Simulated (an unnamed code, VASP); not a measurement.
One calculation of Hg4S3O, two programs

POSCAR

```
Hg4S3O
1.0
    5.8583374560      0.0000000000      0.0000000000
    0.0000000000      5.8583374560      0.0000000000
    0.0000000000      0.0000000000      5.8583374560
O Hg S
1 4 3
Direct
    0.0000000000      0.0000000000      0.0000000000
    0.7688820100      0.7688820100      0.7688820100
    0.2311179900      0.2311179900      0.7688820100
    0.2311179900      0.7688820100      0.2311179900
    0.7688820100      0.2311179900      0.2311179900
    0.5000000000      0.5000000000      0.0000000000
    0.5000000000      0.0000000000      0.5000000000
    0.0000000000      0.5000000000      0.5000000000
```

File INCAR.step1:

```
SYSTEM = Hg4S3O
PREC = Accurate ; ENCUT = 520
ISMEAR = -1 ; SIGMA = 0.02
LREAL = .False. ; LASPH = .True.
NELM = 100 ; NBANDS = 46
GGA = PE ; ALGO = Normal
EDIFF = 1E-4 ; LWAVE = .True.
LCHARG = .False.
```

INCAR.step2

```
SYSTEM = Hg4S3O
PREC = Accurate ; ENCUT = 520
EDIFF = 1E-6 ; ISMEAR = -1
SIGMA = 0.02 ; LREAL = .False.
LASPH = .True. ; NELM = 100
ALGO = Normal ; ISIF = 2
LWAVE = .False. ; LCHARG = .True.
METAGGA = R2SCAN ; LMIXTAU = .True.
LELF = .True. ; LVHAR = .True.
NBANDS = 46 ; ISTART = 1
```

File KPOINTS:

```
Automatic mesh
0
Gamma
  4 4 4
  0 0 0
```

Input for the unnamed code:

```yaml
crystal:
  lattice:
    - [5.858337456, 0.0, 0.0]
    - [0.0, 5.858337456, 0.0]
    - [0.0, 0.0, 5.858337456]
  atoms:
    - { symbol: O, position: [0.0, 0.0, 0.0] }
    - { symbol: Hg, position: [0.76888201, 0.76888201, 0.76888201] }
    - { symbol: S, position: [0.5, 0.5, 0.0] }
    - { symbol: Hg, position: [0.23111799, 0.23111799, 0.76888201] }
    - { symbol: S, position: [0.5, 0.0, 0.5] }
    - { symbol: Hg, position: [0.23111799, 0.76888201, 0.23111799] }
    - { symbol: S, position: [0.0, 0.5, 0.5] }
    - { symbol: Hg, position: [0.76888201, 0.23111799, 0.23111799] }
kpoints:
  mp_grid: { grid: [4, 4, 4] }
hamiltonian:
  xc: r2scan
scf:
  occupations: { method: fermi_dirac, width: 0.02 }
  n_extra_bands: 6
output:
  forces: true
  stress: true
  eigenvalues: true
```

Alike in both runs: task single point; functional r2SCAN; k mesh 4 × 4 × 4; occupations fermi-dirac, width 0.02 eV; no spin polarisation.

|  | VASP | unnamed code |
| --- | --- | --- |
| version | VASP 6.6.1 | unnamed code |
| potentials or method | VASP PAW PBE potentials, release 64 (O, Hg, S) | plane waves, PAW |
| plane-wave cutoff (eV) | 520 | 500 |
| valence electrons in the cell | 72 | 104 |

```csv
,VASP,unnamed code,unnamed code less VASP
pressure (GPa),-3.0,-3.3,-0.33
rms of the force components (eV/Å),0.019,0.003,-0.0155
```

VASP's potentials were made for PBE, not for r2SCAN. VASP's potentials hold 72 valence electrons a cell and the unnamed code's 104, so a difference there can come from the potentials and not from the codes.

Spin-orbit coupling is off throughout.

Cost of the runs:

- unnamed code: 10 s of wall time on 2 threads of an Arm Neoverse V2, started by `dft run input.yaml --threads 2 --pin off --max-ram 3686MiB --backend cpu --events-out ev --progress --plain --runs-dir out`.

Each time is that of a single run on a host shared with other jobs, which can slow it. A time includes anything else that the run computed. The unnamed code was a development build. These times show the scale of the cost.
